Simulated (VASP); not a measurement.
Runs of VASP 6.6.1 on InP (zincblende type). The structure is that of space group F-43m (No. 216), or close to it. The cells are those of the table. 

| level | potentials or basis | cell | cutoff (eV) | smearing | gap on the mesh (eV) | pressure (GPa) |
| --- | --- | --- | --- | --- | --- | --- |
| PBE | VASP PAW PBE potentials, release 64 (In_d, P) | a = 4.214 Å, angles 60.0°, 2 atoms | 500 | fermi-dirac 0.08 eV | (b) | 0.0 |
| RPBE | VASP PAW PBE potentials, release 64 (In_d, P) | a = 4.214 Å, angles 60.0°, 2 atoms | 500 | tetrahedron | (a) | 1.6 |
| PBEsol | VASP PAW PBE potentials, release 64 (In_d, P) | a = 4.214 Å, angles 60.0°, 2 atoms | 500 | fermi-dirac 0.08 eV | 0.35 | -2.5 |
| LDA | VASP PAW LDA potentials, release 64 (In_d, P) | a = 4.270 Å, angles 60.0°, 2 atoms | 500 | fermi-dirac 0.08 eV | (c) | -5.9 |
| r2SCAN | VASP PAW PBE potentials, release 64 (In_d, P) | a = 4.214 Å, angles 60.0°, 2 atoms | 550 | fermi-dirac 0.08 eV | 0.88 | -1.8 |

Alike in all rows: task single point; no spin polarisation; k mesh 12 × 12 × 12.

Estimate the missing entries.

(a) 0.57; (b) 0.44; (c) 0.03.

Caveats: spin-orbit coupling is left out, which moves the levels of the heavy elements; semilocal functionals underestimate gaps, and a narrow one can read as zero (at least some runs); the PAW data sets were made with another functional, which shifts forces and pressure a little (at least some runs); the cell stands under tension (at least some runs).

A k mesh can miss the band edges, and the runs leave out spin-orbit coupling on In.

Wall times with 2 atoms in the input: LDA single point, 22 s; PBEsol single point, 23 s; PBE single point, 23 s; RPBE single point, 26 s; r2SCAN single point, 93 s. They ran on one MPI rank of AMD EPYC 9R45 (Zen 5). Launch command: `mpirun -np 1 vasp_std > vasp.out`. The times give a sense of scale, and aren't a controlled comparison. The hosts were shared, so the times are rough.
